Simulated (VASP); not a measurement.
Li3Au, 4 atoms in the cell. The structure is cubic, space group Pm-3m (No. 221). The conventional cell has a = 4.167 Å, b = 4.167 Å, c = 4.167 Å, α = 90.00°, β = 90.00°, γ = 90.00°. Within 2.8 Å of Au (site symmetry m-3m) lie 6 Li at 2.08 Å. Within 2.8 Å of Li (site symmetry 4/mmm) lie 2 Au at 2.08 Å. 

| Item | Value |
| --- | --- |
| Program | VASP 6.6.1 |
| Task | single point |
| Functional | LDA |
| Potentials or basis | VASP PAW LDA potentials, release 64 (Au, Li_sv) |
| Cutoff | 750 eV |
| k mesh | 4 × 4 × 4 |
| Occupations | fermi-dirac, width 0.05 eV |
| Spin | no spin polarisation |
| Dipole correction | no |
| Further INCAR settings | ALGO = Normal; EDIFF = 1e-06; NBANDS = 18 |

Potentials or basis: VASP PAW LDA potentials, release 64 (Au, Li_sv).

The run is started by

```bash
$ cat potpaw_LDA.64/Au/POTCAR potpaw_LDA.64/Li_sv/POTCAR > POTCAR
$ mpirun -np 1 vasp_std > vasp.out
```

Hardware: 1 thread of Intel(R) Xeon(R) Processor (Emerald Rapids), with other jobs on the host.

Problem. How long does it take, and how much memory?

Solution. It took 16 s on 1 thread of Intel(R) Xeon(R) Processor (Emerald Rapids), on a shared host, peak memory 0.2 GiB. Counts: scf iterations 11, k points 10.
